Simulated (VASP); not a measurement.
The system is NbN.

```xyz
2
Lattice="0.0000 2.1910 2.1910 2.1910 0.0000 2.1910 2.1910 2.1910 0.0000" Properties=species:S:1:pos:R:3 pbc="T T T"
Nb    2.1910    2.1910    2.1910
N     0.0000    0.0000    0.0000
```

Base run:

```yaml
Program: VASP 6.6.1
Functional: PBE
Potentials_or_basis: VASP PAW PBE potentials, release 64 (Nb_sv, N)
Cutoff: 600 eV
k_mesh: 7 × 7 × 7
Occupations: fermi-dirac, width 0.02 eV
Spin: collinear spin
Starting_moments: "[0.39, 0.0] μB"
Fixed_moment: 0.39 μB
```

Its results: pressure 8.9 GPa; site moments Nb +0.28; N +0.02 μB.

Q: The run is repeated on the same cell with these changes: fixed moment from 0.39 μB to 0.65 μB; moments at the start from [0.39, 0.0] to [0.65, 0.0]. What comes out?

A: Pressure 10.7 GPa; site moments Nb +0.45; N +0.06 μB.

Caveats: the cell stands under pressure; the total moment is fixed, so each spin has its own Fermi level and the state may be an excited one.

Timing: of two timed runs behind this (PBE single point; inputs of 2 atoms), the shorter took 18 s of wall time and the longer 20 s, on one MPI rank of Intel Xeon Platinum 8488C (Sapphire Rapids). Launch command: `mpirun -np 1 vasp_std > vasp.out`. The hosts were shared, so the times are rough.
